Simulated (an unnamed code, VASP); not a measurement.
# NiSO in VASP and in the unnamed code

```
Ni O S
1.0
     3.41441    0.00000    0.00000
    -1.70720    2.95697    0.00000
     0.00000    0.00000   29.09659
Ni O S
1 1 1
Direct
  0.33333 0.66667 0.30940
  0.66667 0.33333 0.33838
  0.66667 0.33333 0.28017
```

Alike in both runs: task single point; functional PBE; k mesh 12 × 12 × 1; occupations fermi-dirac, width 0.02 eV; no spin polarisation.

|  | VASP | unnamed code |
| --- | --- | --- |
| version | VASP 6.6.1 | unnamed code |
| potentials or method | VASP PAW PBE potentials, release 64 (Ni_sv_GW, O, S) | plane waves, PAW |
| plane-wave cutoff (eV) | 520 | 420 |
| valence electrons in the cell | 30 | 30 |

VASP gave:

- rms of the force components (eV/Å): 0.197

Which values does the unnamed code return?

rms of the force components (eV/Å): 0.211.

Atom by atom the forces differ by 0.014 eV/Å (rms over components).

Run times:

- unnamed code: 3.6 s of wall time on 4 threads of an Intel Xeon Platinum 8488C (Sapphire Rapids), started by `dft run input.yaml --threads 4 --pin off --max-ram 5529MiB --backend cpu --events-out ev --progress --plain --runs-dir out`.

Each run was timed once on a host shared with other jobs, which can slow it. A time includes anything else that the run computed. The unnamed code was a development build. These times show the scale of the cost.
